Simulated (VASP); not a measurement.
# PdCl4 (Cmmm) in VASP: single point with PBE

Aim: the single point of PdCl4 with PBE.

Everything below comes from runs of VASP 6.6.1. Logs are shortened: lines on timing, memory, paths and dates and some standing lists are left out, and cuts for length are marked.

### Step 1. The cell of the first run

It takes space group Cmmm (No. 65, orthorhombic). The conventional cell has a = 7.947 Å, b = 9.072 Å, c = 3.541 Å, α = 90.00°, β = 90.00°, γ = 90.00°. Pd (site symmetry mmm) has 6 Cl at 2.33 to 2.38 Å within 3.1 Å. Within 3.2 Å of Cl (site symmetry m2m) lie 2 Pd at 2.38 Å and 1 Cl at 3.19 Å. Within 3.1 Å of Cl (site symmetry 2mm) lie 1 Pd at 2.33 Å.

### Step 2. Single point, PBE

Input file INCAR:

```
PREC     = Accurate       # precision mode
ENCUT    = 520            # plane-wave cutoff, eV
EDIFF    = 1E-7           # SCF threshold, eV
ISMEAR   = 0              # smearing method
SIGMA    = 0.2            # smearing width, eV
LREAL    = False          # projectors in reciprocal space
LASPH    = True           # aspherical terms in the spheres
NELM     = 60             # most SCF steps
ALGO     = Normal         # electronic algorithm
ISIF     = 2              # what is computed and relaxed
LWAVE    = False          # write WAVECAR
LCHARG   = False          # write CHGCAR
GGA      = PE             # functional
NBANDS   = 49             # bands
```

Input file KPOINTS:

```
Automatic mesh
0
Gamma
  6 4 2
```

Input file POSCAR:

```
PdCl4
1.0
    0.0000000000      0.0000000000     -3.5406409425
   -3.9737025618     -4.5358520126      0.0000000000
   -7.9474051237      9.0717040252      0.0000000000
Pd Cl
2 8
Direct
    1.0000000000      0.0000000000      1.0000000000
    1.0000000000      0.0000000000      0.5000000000
    0.5000000000      0.8242138031      0.5878930985
    0.5000000000      0.8242138031      0.0878930985
    0.5000000000      0.1757861969      0.9121069015
    0.5000000000      0.1757861969      0.4121069015
    1.0000000000      0.7067998446      0.8533999223
    1.0000000000      0.7067998446      0.3533999223
    1.0000000000      0.2932001554      0.6466000777
    1.0000000000      0.2932001554      0.1466000777
```

Potentials or basis: VASP PAW PBE potentials, release 64 (Pd, Cl).

Launch:

```
> cat potpaw_PBE.64/Pd/POTCAR potpaw_PBE.64/Cl/POTCAR > POTCAR
> mpirun -np 1 vasp_std > vasp.out
```

OUTCAR:

```text
PREC = Accurate
   ENCUT = 520
   EDIFF = 1E-7
   ISMEAR = 0
   LREAL = False
   LASPH = True
   NELM = 60
   ISIF = 2
   GGA = PE

 ion  position               nearest neighbor table
   1  0.000  0.000  0.000-   7 2.33  10 2.33   4 2.38   5 2.38   4 2.38   5 2.38
   2  0.000  0.000  0.500-   8 2.33   9 2.33   3 2.38   6 2.38   3 2.38   6 2.38
   3  0.500  0.824  0.588-   2 2.38   2 2.38
   4  0.500  0.824  0.088-   1 2.38   1 2.38
   5  0.500  0.176  0.912-   1 2.38   1 2.38
   6  0.500  0.176  0.412-   2 2.38   2 2.38
   7  0.000  0.707  0.853-   1 2.33
   8  0.000  0.707  0.353-   2 2.33
   9  0.000  0.293  0.647-   2 2.33
  10  0.000  0.293  0.147-   1 2.33

  LATTYP: Found a simple monoclinic cell.
 ALAT       =     6.0302790590
 B/A-ratio  =     0.5871437968
 C/A-ratio  =     2.0000000000
 COS(beta)  =    -0.1315478633

  Lattice vectors:

 A1 = (  -3.9737025618,  -4.5358520126,   0.0000000000)
 A2 = (   0.0000000000,   0.0000000000,   3.5406409425)
 A3 = (  -7.9474051237,   9.0717040252,   0.0000000000)

Analysis of symmetry for initial positions (statically):
=====================================================================
 Subroutine PRICEL returns following result:

  LATTYP: Found a base centered orthorhombic cell.
 ALAT       =     7.9474051236
 B/A-ratio  =     1.1414674204
 C/A-ratio  =     0.4455090545

  Lattice vectors:

 A1 = (  -3.9737025618,  -4.5358520126,   0.0000000000)
 A2 = (  -3.9737025618,   4.5358520126,   0.0000000000)
 A3 = (   0.0000000000,   0.0000000000,  -3.5406409425)

   2 primitive cells build up your supercell.

 Routine SETGRP: Setting up the symmetry group for a
 simple monoclinic supercell.

 Subroutine GETGRP returns: Found  4 space group operations
 (whereof  4 operations were pure point group operations)
 out of a pool of  4 trial point group operations.

The static configuration has the point symmetry C_2h.

Analysis of symmetry for dynamics (positions and initial velocities):
=====================================================================
 Subroutine PRICEL returns following result:

  LATTYP: Found a base centered orthorhombic cell.
 ALAT       =     7.9474051236
 B/A-ratio  =     1.1414674204
 C/A-ratio  =     0.4455090545

  Lattice vectors:

 A1 = (  -3.9737025618,  -4.5358520126,   0.0000000000)
 A2 = (  -3.9737025618,   4.5358520126,   0.0000000000)
 A3 = (   0.0000000000,   0.0000000000,  -3.5406409425)

   2 primitive cells build up your supercell.

 Routine SETGRP: Setting up the symmetry group for a
 simple monoclinic supercell.

 Subroutine GETGRP returns: Found  4 space group operations
 (whereof  4 operations were pure point group operations)
 out of a pool of  4 trial point group operations.

The dynamic configuration has the point symmetry C_2h.

 Subroutine INISYM returns: Found  4 space group operations
 (whereof  4 operations are pure point group operations),
 and found     2 'primitive' translations

----------------------------------------------------------------------------------------

                                     Primitive cell

  volume of cell :     127.6339

  direct lattice vectors                    reciprocal lattice vectors
    -3.973702562 -4.535852013  0.000000000    -0.125827233 -0.110232873  0.000000000
    -3.973702562  4.535852013  0.000000000    -0.125827233  0.110232873  0.000000000
     0.000000000  0.000000000 -3.540640943     0.000000000  0.000000000 -0.282434739
[... 41 lines left out ...]
|                                                                             |
|           W    W    AA    RRRRR   N    N  II  N    N   GGGG   !!!           |
|           W    W   A  A   R    R  NN   N  II  NN   N  G    G  !!!           |
|           W    W  A    A  R    R  N N  N  II  N N  N  G       !!!           |
|           W WW W  AAAAAA  RRRRR   N  N N  II  N  N N  G  GGG   !            |
|           WW  WW  A    A  R   R   N   NN  II  N   NN  G    G                |
|           W    W  A    A  R    R  N    N  II  N    N   GGGG   !!!           |
|                                                                             |
|     Your reciprocal lattice and k-lattice belong to different lattice       |
|     classes:                                                                |
|                                                                             |
|        The reciprocal lattice is simple monoclinic,                         |
|        whereas your k-lattice is base centered orthorhombic.                |
|                                                                             |
|     Results are often still useful ...                                      |
|                                                                             |
 -----------------------------------------------------------------------------

 Subroutine IBZKPT returns following result:
 ===========================================

 Found     24 irreducible k-points:

 Following reciprocal coordinates:
            Coordinates               Weight
  0.000000  0.000000  0.000000      1.000000
  0.166667  0.000000  0.000000      2.000000
  0.333333  0.000000  0.000000      2.000000
  0.500000  0.000000  0.000000      1.000000
  0.000000  0.250000 -0.000000      2.000000
  0.166667  0.250000 -0.000000      4.000000
[... 16 lines left out ...]
  0.333333  0.500000  0.500000      2.000000
  0.500000  0.500000  0.500000      1.000000
   k-points           NKPTS =     24   k-points in BZ     NKDIM =     24   number of bands    NBANDS=     49
   number of dos      NEDOS =    301   number of ions     NIONS =     10
   total plane-waves  NPLWV = 120960
   dimension x,y,z NGX =    28 NGY =   48 NGZ =   90
   dimension x,y,z NGXF=    56 NGYF=   96 NGZF=  180
   ions per type =               2   8
   NGX,Y,Z   is equivalent  to a cutoff of  13.15, 13.23, 12.41 a.u.
   NGXF,Y,Z  is equivalent  to a cutoff of  26.29, 26.47, 24.81 a.u.
 SYSTEM =  unknown system
   PREC   = accura    normal or accurate (medium, high low for compatibility)
   ISTART =      0    job   : 0-new  1-cont  2-samecut
   ICHARG =      2    charge: 1-file 2-atom 10-const
   ISPIN  =      1    spin polarized calculation?
   LNONCOLLINEAR =      F non collinear calculations
   LSORBIT =      F    spin-orbit coupling
   LASPH  =      T    aspherical Exc in radial PAW
   ENCUT  =  520.0 eV  38.22 Ry    6.18 a.u.   6.58 11.21 22.42*2*pi/ulx,y,z
   NELM   =     60;   NELMIN=  2; NELMDL= -5     # of ELM steps
   EDIFF  = 0.1E-06   stopping-criterion for ELM
   LREAL  =      F    real-space projection
   EDIFFG = 0.1E-05   stopping-criterion for IOM
   NSW    =      0    number of steps for IOM
   IBRION =     -1    ionic relax: 0-MD 1-quasi-New 2-CG
   NFREE  =      0    steps in history (QN), initial steepest desc. (CG)
   ISIF   =      2    stress and relaxation
   ISYM   =      2    0-nonsym 1-usesym 2-fastsym
   POTIM  = 0.5000    time-step for ionic-motion
   TEBEG  =    0.0;   TEEND  =   0.0 temperature during run
   PSTRESS=    0.0 pullay stress
   NELECT =      76.0000    total number of electrons
   NUPDOWN=      -1.0000    fix difference up-down
   EMIN   =  10.00;   EMAX   =-10.00  energy-range for DOS
   EFERMI =   0.00;   METHOD = LEGACY
   ISMEAR =     0;   SIGMA  =   0.20  broadening in eV -4-tet -1-fermi 0-gaus
   EFERMI_NEDOS =   21; number of points for ismear=-14 and -15
   IALGO  =     38    algorithm
   IMIX   =      4    mixing-type and parameters
     AMIX     =   0.40;   BMIX     =  1.00
     AMIX_MAG =   1.60;   BMIX_MAG =  1.00
  volume/ion in A,a.u.               =      25.53       172.26
  Fermi-wavevector in a.u.,A,eV,Ry     =   1.093152  2.065758 16.258715  1.194982
  Thomas-Fermi vector in A             =   2.229432
   LORBIT       =      0    0 simple, 1 ext, 2 COOP (PROOUT), +10 PAW based schemes
   GGA     = PE    functional components
   LHFCALC =     F    Hartree Fock is set to
   AEXX    =    0.0000 exact exchange contribution
   IVDW    =     0    specifies the selected vdW correction
   LEPSILON=     F    determine dielectric tensor
   LRPA    =     F    only Hartree local field effects (RPA)
 non-spin polarized calculation
 Gauss-broadening in eV      SIGMA  =   0.20
  energy-cutoff  :      520.00
  volume of cell :      255.27
 maximum number of plane-waves:      6930
 NGX is ok and might be reduce to    28
   NGX = 13   NGY = 23   NGZ = 45

 number of electron      75.9999995 magnetization

 Free energy of the ion-electron system (eV)
  ---------------------------------------------------
  ext. energy  EPLUGINS =         0.00000000
  ---------------------------------------------------
  free energy    TOTEN  =       -27.77838910 eV

  energy without entropy =      -27.64541175  energy(sigma->0) =      -27.71190043

 E-fermi :   0.9711     XC(G=0):  -8.4945

 val. band max:        0.9203996459   @ k =   0.0000   0.2500   0.5000
 cond. band min:       0.9961513275   @ k =   0.0000   0.2500  -0.0000
 fundamental gap:      0.0757516816
 Fermi energy:         0.9711026467

 k-point     1 :       0.0000    0.0000    0.0000
  band No.  band energies     occupation
      1     -14.6252      2.00000
      2     -14.5780      2.00000
      3     -13.9326      2.00000
      4     -13.9046      2.00000
      5     -12.7555      2.00000
      6     -12.6762      2.00000
[... 1237 lines left out ...]
     48       9.2258      0.00000
     49       9.9101      0.00000

------------------------ aborting loop because EDIFF is reached ----------------------------------------

  FORCE on cell =-STRESS in cart. coord.  units (eV):
  Direction    XX          YY          ZZ          XY          YZ          ZX
  --------------------------------------------------------------------------------------
  -------------------------------------------------------------------------------------
  Total       -0.4061126     -0.0373250     -0.1616706      0.0001845      0.0000000      0.0000000
  in kB       -2.5489477     -0.2342689     -1.0147184      0.0011582      0.0000000      0.0000000
  external PRESSURE =      -1.2659783 kB  Pullay stress =       0.0000000 kB

 VOLUME and BASIS-vectors are now :
 -----------------------------------------------------------------------------
  energy-cutoff  :      520.00
  volume of cell :      255.27
      direct lattice vectors                 reciprocal lattice vectors
     0.000000000  0.000000000 -3.540640943     0.000000000  0.000000000 -0.282434739
    -3.973702562 -4.535852013  0.000000000    -0.125827233 -0.110232873  0.000000000
    -7.947405124  9.071704025  0.000000000    -0.062913617  0.055116437  0.000000000

 POSITION                                       TOTAL-FORCE (eV/Angst)
 -----------------------------------------------------------------------------------
      0.00000      0.00000      0.00000         0.000000      0.000000      0.000000
     -3.97370      4.53585      0.00000         0.000000      0.000000      0.000000
     -7.94741      1.59468     -1.77032         0.000013     -0.008530      0.000000
     -3.97370     -2.94117     -1.77032         0.000013     -0.008530     -0.000000
     -7.94741      7.47702     -1.77032        -0.000013      0.008530     -0.000000
     -3.97370      2.94117     -1.77032        -0.000013      0.008530     -0.000000
     -9.59093      4.53585      0.00000        -0.050421     -0.000053      0.000000
     -5.61722      0.00000      0.00000        -0.050421     -0.000053     -0.000000
     -6.30388      4.53585      0.00000         0.050421      0.000053      0.000000
     -2.33018      0.00000      0.00000         0.050421      0.000053      0.000000
 -----------------------------------------------------------------------------------
    total drift:                                0.000000     -0.000000     -0.000000

  FREE ENERGIE OF THE ION-ELECTRON SYSTEM (eV)
  ---------------------------------------------------
  free  energy   TOTEN  =       -27.7783890990 eV

  energy  without entropy=      -27.6454117519  energy(sigma->0) =      -27.71190043
```

It took 3.3 min on 1 thread of AMD EPYC 9R45 (Zen 5), shared host; peak memory 0.44 GiB.

Results:

| Property | Result |
| --- | --- |
| Free energy | -27.7784 eV |
| Pressure | -0.1 GPa |
| Largest force | 0.050 eV/Å |
| Band gap on the k mesh | zero (bands 38 and 39 overlap by 0.03 eV) |

Forces in eV/Å, atoms in the order of the input:
```
Pd   0.000  0.000  0.000
Pd   0.000  0.000  0.000
Cl   0.000 -0.009  0.000
Cl   0.000 -0.009  0.000
Cl   0.000  0.009  0.000
Cl   0.000  0.009  0.000
Cl  -0.050  0.000  0.000
Cl  -0.050  0.000  0.000
Cl   0.050  0.000  0.000
Cl   0.050  0.000  0.000
```

The gap in the log of VASP goes by the Fermi energy; the results here count the filled bands.